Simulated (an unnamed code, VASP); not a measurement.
## TiAl: VASP beside the unnamed code

The input INCAR:

```
PREC     = Accurate       # precision mode
ENCUT    = 500            # plane-wave cutoff, eV
EDIFF    = 1E-6           # SCF threshold, eV
ISMEAR   = 0              # smearing method
SIGMA    = 0.1            # smearing width, eV
LREAL    = False          # projectors in reciprocal space
LASPH    = True           # aspherical terms in the spheres
NELM     = 120            # most SCF steps
ALGO     = Normal         # electronic algorithm
ISIF     = 2              # what is computed and relaxed
LWAVE    = False          # write WAVECAR
LCHARG   = True           # write CHGCAR
GGA      = PE             # functional
LELF     = True           # ELF
LVHAR    = True         
NBANDS   = 14             # bands
GGA_COMPAT= False
```

KPOINTS

```
regular mesh
0
Gamma
  14 14 8
```

POSCAR

```
TiAl
1.0
    2.8092575177      0.0286726223      0.0139635671
   -1.3797975395      2.4464871867     -0.0094897367
    0.0227822642     -0.0047248638      4.6008946305
Ti Al
1 1
Direct
   -0.0377151687     -0.0297770315      0.0241380925
    0.3710485021      0.6964436982      0.4758619075
```

Input for the unnamed code:

```yaml
crystal:
  lattice:
    - [2.8092575177, 0.0286726223, 0.0139635671]
    - [-1.3797975395, 2.4464871867, -0.0094897367]
    - [0.0227822642, -0.0047248638, 4.6008946305]
  atoms:
    - { symbol: Ti, position: [-0.0377151687, -0.0297770315, 0.0241380925] }
    - { symbol: Al, position: [0.3710485021, 0.6964436982, 0.4758619075] }
basis:
  ecutwfc: 420
kpoints:
  mp_grid: { grid: [14, 14, 8] }
hamiltonian:
  xc: pbe
scf:
  occupations: { method: gaussian, width: 0.1 }
output:
  forces: true
  stress: true
  eigenvalues: true
```

Change from the starting cell: all atoms moved at random, cell strained at random.

Alike in both runs: task single point; functional PBE; k mesh 14 × 14 × 8; occupations gaussian, width 0.1 eV; no spin polarisation.

```csv
,VASP,unnamed code
version,VASP 6.6.1,unnamed code
potentials or method,"VASP PAW PBE potentials, release 64 (Ti_sv, Al)","scalar-relativistic, plane waves, PAW"
plane-wave cutoff (eV),500,420
valence electrons in the cell,15,15
```

```csv
,VASP,unnamed code,unnamed code less VASP
gap on the k mesh at the Fermi level (eV),none,none,-
pressure (GPa),8.6,8.7,+0.14
"traceless stress, the component that is largest in VASP (GPa)",-4.54,-4.52,+0.014
rms of the force components (eV/Å),1.178,1.178,0.0000
```

Atom by atom the forces differ by 0.001 eV/Å (rms over components). A gap of «none» marks a metal or a gap that the smearing closes.
